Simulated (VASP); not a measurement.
# W16C15 (a cell with a defect) in VASP: relaxation of the atoms with PBE

Aim: the relaxation of the atoms of W16C15 (a cell with a defect) with PBE.

All numbers are computed with VASP 6.6.1; they aren't measurements. Logs are shortened: lines on timing, memory, paths and dates and some standing lists are left out, and cuts for length are marked.

## 1. The cell of the first run

The cell holds a defect, 31 atoms: a = 8.158 Å, b = 8.158 Å, c = 5.844 Å, α = 69.01°, β = 69.01°, γ = 76.68°.

## 2. Relaxation of the atoms, PBE

The input, INCAR:

```
PREC = Accurate ; ENCUT = 520
EDIFF = 1E-7 ; ISMEAR = 1
SIGMA = 0.1 ; LREAL = Auto
LASPH = T ; NELM = 120
ALGO = Normal ; ISIF = 2
LWAVE = F ; LCHARG = F
GGA = PE ; IBRION = 2
NSW = 90 ; EDIFFG = -0.02
GGA_COMPAT = F ; NELMIN = 4
```

The input, KPOINTS:

```
regular mesh
0
Gamma
  1 1 1
```

The input, POSCAR:

```
W16C15
1.0
   -2.9220740600      5.0611807300      5.6926483200
    5.8441481100      0.0000000000      5.6926483200
    2.9220740600      5.0611807300      0.0000000000
W C
16 15
Direct
    0.0042619400     -0.0013474700     -0.0016850200
    0.2500000000      0.2500000000      0.2500000000
    0.0000000000      0.0000000000      0.5000000000
    0.2515980200      0.2459888200      0.7509655900
    0.0000000000      0.5000000000      0.0000000000
    0.2541127000      0.7483469000      0.2470135300
    0.0000000000      0.5000000000      0.5000000000
    0.2541017900      0.7483577000      0.7499822500
    0.5019251900     -0.0038419600     -0.0007728900
    0.7500000000      0.2500000000      0.2500000000
    0.5019245300     -0.0038576700      0.5021601500
    0.7500000000      0.2500000000      0.7500000000
    0.5030939600      0.4976805500     -0.0006649100
    0.7571544600      0.7470364400      0.2476274500
    0.5032497900      0.4931136700      0.5015489400
    0.7525887900      0.7471496400      0.7498861000
   -0.2083330000      0.4583330000      0.3750000000
    0.2889737400      0.4636808900      0.3754733800
    0.0416666700      0.2083333300      0.6250000000
    0.2916666700      0.4583333300      0.8750000000
    0.0416666700      0.7083333300      0.1250000000
    0.2875510500      0.9627131500      0.3745930000
    0.0406926400      0.7119602900      0.6234016900
    0.2862752400      0.9639665500      0.8746279500
    0.5382865200      0.2095705200      0.1257992400
    0.5416666700      0.2083333300      0.6250000000
    0.7916666700      0.4583333300      0.8750000000
    0.5419938600      0.7082676300      0.1328826100
    0.7916666700      0.9583333300      0.3750000000
    0.5420024700      0.7082773500      0.6161886100
    0.7865610600      0.9612814500      0.8778803600
```

Potentials or basis: VASP PAW PBE potentials, release 64 (W_sv, C).

On the command line:

```sh
$ cat potpaw_PBE.64/W_sv/POTCAR potpaw_PBE.64/C/POTCAR > POTCAR
$ mpirun -np 1 vasp_gam > vasp.out
```

OUTCAR:

```text
PREC = Accurate
   ENCUT = 520
   EDIFF = 1E-7
   ISMEAR = 1
   LREAL = Auto
   LASPH = T
   NELM = 120
   ISIF = 2
   GGA = PE
   IBRION = 2
   NSW = 90
   EDIFFG = -0.02
   NELMIN = 4

 ion  position               nearest neighbor table
   1  0.004  0.999  0.998-  24 2.13  21 2.20  19 2.21  29 2.23  31 2.25   4 2.82  14 2.84   6 2.92
                             8 2.92   3 2.92   3 2.92  12 2.95  10 2.95
   2  0.250  0.250  0.250-  22 2.17  25 2.18  20 2.21  19 2.21  18 2.24   3 2.85  13 2.85   4 2.92
                             5 2.92   7 2.92   4 2.92  11 2.95   9 2.95
   3  0.000  0.000  0.500-  22 2.18  23 2.18  19 2.21  29 2.21  31 2.24   2 2.85  16 2.85   1 2.92
                            10 2.92  12 2.92   1 2.92   8 2.95   6 2.95
   4  0.252  0.246  0.751-  24 2.13  26 2.19  19 2.21  20 2.23  18 2.25   1 2.82  15 2.84   9 2.92
                            11 2.92   2 2.92   2 2.92   7 2.95   5 2.95
   5  0.000  0.500  0.000-  17 2.21  21 2.21  27 2.21  20 2.21  23 2.23  10 2.85   8 2.86  14 2.88
                            16 2.90   2 2.92   7 2.92   7 2.92   4 2.95
   6  0.254  0.748  0.247-  18 2.15  28 2.18  21 2.22  24 2.23  23 2.23  22 2.23   9 2.82   7 2.86
                             8 2.90  13 2.92   1 2.92   8 2.94  15 2.95   3 2.95
   7  0.000  0.500  0.500-  18 2.19  17 2.21  21 2.21  27 2.21  19 2.21  23 2.22  12 2.85   6 2.86
                            14 2.88  16 2.90   2 2.92   5 2.92   5 2.92   4 2.95
   8  0.254  0.748  0.750-  30 2.18  20 2.19  21 2.22  24 2.23  23 2.23  22 2.23  11 2.82   5 2.86
                             6 2.90  13 2.92   1 2.92   6 2.94  15 2.95   3 2.95
   9  0.502  0.996  0.999-  31 2.15  28 2.18  26 2.22  24 2.23  25 2.23  22 2.23   6 2.82  12 2.86
[... 16 lines left out ...]
  18  0.289  0.464  0.375-   6 2.15   7 2.19  15 2.21  13 2.24   2 2.24   4 2.25
  19  0.042  0.208  0.625-   1 2.21   3 2.21   2 2.21   7 2.21  12 2.21   4 2.21
  20  0.292  0.458  0.875-   8 2.19   2 2.21   5 2.21  15 2.22  13 2.22   4 2.23
  21  0.042  0.708  0.125-  14 2.15   1 2.20   5 2.21   7 2.21   6 2.22   8 2.22
  22  0.288  0.963  0.375-   2 2.17   3 2.18   9 2.23   8 2.23  11 2.23   6 2.23
  23  0.041  0.712  0.623-  16 2.18   3 2.18   7 2.22   5 2.23   8 2.23   6 2.23
  24  0.286  0.964  0.875-   1 2.13   4 2.13   6 2.23   8 2.23   9 2.23  11 2.23
  25  0.538  0.210  0.126-  13 2.18   2 2.18  12 2.22  10 2.23   9 2.23  11 2.23
  26  0.542  0.208  0.625-  15 2.15   4 2.19  12 2.21  10 2.21   9 2.22  11 2.22
  27  0.792  0.458  0.875-  13 2.18  16 2.19  12 2.21  10 2.21   5 2.21   7 2.21
  28  0.542  0.708  0.133-   6 2.18   9 2.18  15 2.21  14 2.21  16 2.25  13 2.25
  29  0.792  0.958  0.375-  11 2.19   3 2.21  10 2.21  14 2.21  16 2.22   1 2.23
  30  0.542  0.708  0.616-  11 2.18   8 2.18  14 2.21  15 2.21  13 2.25  16 2.25
  31  0.787  0.961  0.878-   9 2.15  12 2.18  14 2.21  16 2.24   3 2.24   1 2.25

  LATTYP: Found a body centered orthorhombic cell.
 ALAT       =     5.8441481153
 B/A-ratio  =     1.7320508070
 C/A-ratio  =     1.9481533348

  Lattice vectors:

 A1 = (   2.9220740600,  -5.0611807300,  -5.6926483200)
 A2 = (  -2.9220740500,   5.0611807300,  -5.6926483200)
 A3 = (   5.8441481100,   0.0000000000,   5.6926483200)

Analysis of symmetry for initial positions (statically):
=====================================================================
 Subroutine PRICEL returns:
 Original cell was already a primitive cell.

 Routine SETGRP: Setting up the symmetry group for a
 body centered orthorhombic supercell.

 Subroutine GETGRP returns: Found  1 space group operations
 (whereof  1 operations were pure point group operations)
 out of a pool of  8 trial point group operations.

The static configuration has the point symmetry C_1 .

Analysis of symmetry for dynamics (positions and initial velocities):
=====================================================================
 Subroutine PRICEL returns:
 Original cell was already a primitive cell.

 Routine SETGRP: Setting up the symmetry group for a
 body centered orthorhombic supercell.

 Subroutine GETGRP returns: Found  1 space group operations
 (whereof  1 operations were pure point group operations)
 out of a pool of  8 trial point group operations.

The dynamic configuration has the point symmetry C_1 .

 Subroutine INISYM returns: Found  1 space group operations
 (whereof  1 operations are pure point group operations),
 and found     1 'primitive' translations

----------------------------------------------------------------------------------------

                                     Primitive cell

  volume of cell :     336.7576

  direct lattice vectors                    reciprocal lattice vectors
    -2.922074060  5.061180730  5.692648320    -0.085555669  0.049395588  0.087832582
     5.844148110  0.000000000  5.692648320     0.085555669 -0.049395588  0.087832582
[... 101 lines left out ...]
   k-points           NKPTS =      1   k-points in BZ     NKDIM =      1   number of bands    NBANDS=    170
   number of dos      NEDOS =    301   number of ions     NIONS =     31
   total plane-waves  NPLWV = 196608
   dimension x,y,z NGX =    64 NGY =   64 NGZ =   48
   dimension x,y,z NGXF=   128 NGYF=  128 NGZF=   96
   ions per type =              16  15
   NGX,Y,Z   is equivalent  to a cutoff of  13.04, 13.04, 13.65 a.u.
   NGXF,Y,Z  is equivalent  to a cutoff of  26.08, 26.08, 27.31 a.u.
 SYSTEM =  unknown system
   PREC   = accura    normal or accurate (medium, high low for compatibility)
   ISTART =      0    job   : 0-new  1-cont  2-samecut
   ICHARG =      2    charge: 1-file 2-atom 10-const
   ISPIN  =      1    spin polarized calculation?
   LNONCOLLINEAR =      F non collinear calculations
   LSORBIT =      F    spin-orbit coupling
   LASPH  =      T    aspherical Exc in radial PAW
   ENCUT  =  520.0 eV  38.22 Ry    6.18 a.u.  15.17 15.17 10.87*2*pi/ulx,y,z
   NELM   =    120;   NELMIN=  4; NELMDL= -5     # of ELM steps
   EDIFF  = 0.1E-06   stopping-criterion for ELM
   LREAL  =      T    real-space projection
   EDIFFG = -.2E-01   stopping-criterion for IOM
   NSW    =     90    number of steps for IOM
   IBRION =      2    ionic relax: 0-MD 1-quasi-New 2-CG
   NFREE  =      1    steps in history (QN), initial steepest desc. (CG)
   ISIF   =      2    stress and relaxation
   ISYM   =      2    0-nonsym 1-usesym 2-fastsym
   POTIM  = 0.5000    time-step for ionic-motion
   TEBEG  =    0.0;   TEEND  =   0.0 temperature during run
   PSTRESS=    0.0 pullay stress
   NELECT =     284.0000    total number of electrons
   NUPDOWN=      -1.0000    fix difference up-down
   EMIN   =  10.00;   EMAX   =-10.00  energy-range for DOS
   EFERMI =   0.00;   METHOD = LEGACY
   ISMEAR =     1;   SIGMA  =   0.10  broadening in eV -4-tet -1-fermi 0-gaus
   EFERMI_NEDOS =   21; number of points for ismear=-14 and -15
   IALGO  =     38    algorithm
   IMIX   =      4    mixing-type and parameters
     AMIX     =   0.40;   BMIX     =  1.00
     AMIX_MAG =   1.60;   BMIX_MAG =  1.00
  volume/ion in A,a.u.               =      10.86        73.31
  Fermi-wavevector in a.u.,A,eV,Ry     =   1.546709  2.922855 32.549316  2.392307
  Thomas-Fermi vector in A             =   2.651906
   LORBIT       =      0    0 simple, 1 ext, 2 COOP (PROOUT), +10 PAW based schemes
   GGA     = PE    functional components
   LHFCALC =     F    Hartree Fock is set to
   AEXX    =    0.0000 exact exchange contribution
   IVDW    =     0    specifies the selected vdW correction
   LEPSILON=     F    determine dielectric tensor
   LRPA    =     F    only Hartree local field effects (RPA)
 conjugate gradient relaxation of ions
 non-spin polarized calculation
 Methfessel and Paxton  Order N= 1 SIGMA  =   0.10
  energy-cutoff  :      520.00
  volume of cell :      336.76
 maximum number of plane-waves:      4535
 NGX is ok and might be reduce to    64

--------------------------------------- Ionic step        1  -------------------------------------------

 number of electron     283.9999994 magnetization

 Free energy of the ion-electron system (eV)
  ---------------------------------------------------
  ext. energy  EPLUGINS =         0.00000000
  ---------------------------------------------------
  free energy    TOTEN  =      -348.02441174 eV

  energy without entropy =     -348.03255493  energy(sigma->0) =     -348.02712614

------------------------ aborting loop because EDIFF is reached ----------------------------------------

  FORCE on cell =-STRESS in cart. coord.  units (eV):
  Direction    XX          YY          ZZ          XY          YZ          ZX
  --------------------------------------------------------------------------------------
  -------------------------------------------------------------------------------------
  Total        3.2481061    -19.5079765      8.1639483    -20.0667874     -0.0038522     -0.0235409
  in kB       15.4533763    -92.8122703     38.8412695    -95.4709012     -0.0183276     -0.1119995
  external PRESSURE =     -12.8392082 kB  Pullay stress =       0.0000000 kB
[... 176 lines left out ...]
  FREE ENERGIE OF THE ION-ELECTRON SYSTEM (eV)
  ---------------------------------------------------
  free  energy   TOTEN  =      -348.4080918512 eV

  energy  without entropy=     -348.4181887071  energy(sigma->0) =     -348.41145747

[... ionic steps 4 to 11 ...]

--------------------------------------- Ionic step       12  -------------------------------------------

 number of electron     284.0000002 magnetization

------------------------ aborting loop because EDIFF is reached ----------------------------------------
[... 125 lines left out ...]
--------------------------------------- Ionic step       14  -------------------------------------------

 number of electron     284.0000001 magnetization

 Free energy of the ion-electron system (eV)
  ---------------------------------------------------
  ext. energy  EPLUGINS =         0.00000000
  ---------------------------------------------------
  free energy    TOTEN  =      -348.49278337 eV

  energy without entropy =     -348.50437222  energy(sigma->0) =     -348.49664632

 E-fermi :  11.1698     XC(G=0): -13.6119

 val. band max:       11.0955183212   @ k =   0.0000   0.0000   0.0000
 cond. band min:      11.6876579229   @ k =   0.0000   0.0000   0.0000
 fundamental gap:      0.5921396017
 Fermi energy:        11.1698364131

 k-point     1 :       0.0000    0.0000    0.0000
  band No.  band energies     occupation
      1     -63.4071      2.00000
      2     -63.3851      2.00000
      3     -63.3686      2.00000
      4     -63.3549      2.00000
      5     -63.3483      2.00000
      6     -63.3413      2.00000
[... 146 lines left out ...]
    153      13.8554      0.00000
    154      13.8843      0.00000
 [bands above 154 left out]

------------------------ aborting loop because EDIFF is reached ----------------------------------------

  FORCE on cell =-STRESS in cart. coord.  units (eV):
  Direction    XX          YY          ZZ          XY          YZ          ZX
  --------------------------------------------------------------------------------------
  -------------------------------------------------------------------------------------
  Total        5.4785963    -20.0263166      7.7319243    -22.0902217      0.0082918      0.0090321
  in kB       26.0652844    -95.2783547     36.7858475   -105.0977083      0.0394496      0.0429715
  external PRESSURE =     -10.8090743 kB  Pullay stress =       0.0000000 kB
[... 46 lines left out ...]
  FREE ENERGIE OF THE ION-ELECTRON SYSTEM (eV)
  ---------------------------------------------------
  free  energy   TOTEN  =      -348.4927833688 eV

  energy  without entropy=     -348.5043722207  energy(sigma->0) =     -348.49664632

 reached required accuracy - stopping structural energy minimisation
```

It took 28 min on 1 thread of Oxide Virtual Turin-like, shared host; peak memory 0.48 GiB.

What came out:

```yaml
Free_energy: -348.4928 eV
Energy_gained_by_relaxing: 15.1 meV/atom
Ionic_steps: 14
Pressure_after_relaxing: -1.1 GPa
Largest_force_after_relaxing: 0.017 eV/Å
```

Forces in eV/Å, atoms in the order of the input:
```
W    0.001  0.002  0.002
W    0.004 -0.009  0.010
W    0.003 -0.009 -0.010
W    0.001  0.003 -0.002
W    0.006  0.002  0.012
W   -0.005  0.003 -0.012
W   -0.010 -0.002  0.010
W   -0.005  0.001  0.011
W   -0.004  0.002  0.012
W    0.005  0.000 -0.013
W   -0.005  0.001 -0.011
W   -0.009 -0.001 -0.011
W    0.002 -0.007 -0.014
W   -0.004  0.011  0.007
W   -0.004  0.011 -0.006
W    0.001 -0.009  0.015
C   -0.009  0.002  0.001
C    0.000 -0.002 -0.002
C    0.014  0.001 -0.001
C   -0.002  0.003 -0.005
C    0.006  0.001  0.006
C    0.004  0.001  0.000
C    0.004 -0.001 -0.001
C   -0.001 -0.013  0.000
C    0.005 -0.002  0.001
C    0.005  0.004 -0.005
C   -0.002  0.004 -0.001
C    0.000  0.000 -0.001
C   -0.001  0.004  0.005
C   -0.001  0.002  0.001
C    0.001 -0.002  0.001
```

The path:
```csv
step,energy change (eV),largest force (eV/Å),pressure (GPa)
1,0.0000,1.6481,-1.28
2,-0.1053,1.8054,-0.32
3,-0.3837,0.6064,-1.14
4,-0.4306,0.4352,-0.99
5,-0.4347,0.2700,-1.04
6,-0.4590,0.1452,-1.10
7,-0.4592,0.1559,-1.11
8,-0.4655,0.0958,-1.10
9,-0.4655,0.1067,-1.10
10,-0.4674,0.0642,-1.09
11,-0.4674,0.0641,-1.09
12,-0.4682,0.0328,-1.07
13,-0.4682,0.0329,-1.07
14,-0.4684,0.0169,-1.08
```

Final structure:
```xyz
31
Lattice="-2.9221 5.0612 5.6926 5.8441 0.0000 5.6926 2.9221 5.0612 0.0000" Properties=species:S:1:pos:R:3 pbc="T T T"
W     8.7329    5.0620    5.6684
W     1.4433    2.5591    2.8722
W     7.2874    2.5590    5.6685
W     2.8889    5.0621    2.8723
W     5.7960    5.0885    2.8673
W     4.3562    2.5460    5.6871
W     4.3552    2.5467    2.8445
W     5.8151    5.0781    5.7074
W     7.2782    7.6071    8.5462
W    -0.0481    5.0886    5.6734
W     5.8151    5.0782    8.5260
W     1.4330    7.6079    5.6962
W     4.3501    7.6019    5.7061
W     2.8971    5.0841    8.5275
W     2.8972    5.0841    5.7056
W     4.3502    7.6019    8.5274
C     1.4335    5.8657    7.1165
C     2.9383    3.3643    4.2833
C     2.9376    3.3642    1.4241
C     4.4008    5.8947    4.2587
C     4.4093    0.8159    4.2566
C     5.8832    3.3162    7.1169
C     5.8807    3.3648    4.2570
C     7.3756    5.9005    7.1165
C     0.0366    3.3649    4.2837
C     1.4874    5.8769    4.2843
C     2.9411    8.4785    7.1167
C     2.9546    3.3553    7.1166
C     4.4005    5.8942    9.9747
C     4.4272    5.8791    7.1166
C     5.8604    8.4259    9.9500
```

Caveat: the k points lie up to 1.21 Å⁻¹ apart, too coarse for converged energies, forces and pressures; spin-orbit coupling is left out, which moves the levels of the heavy elements.
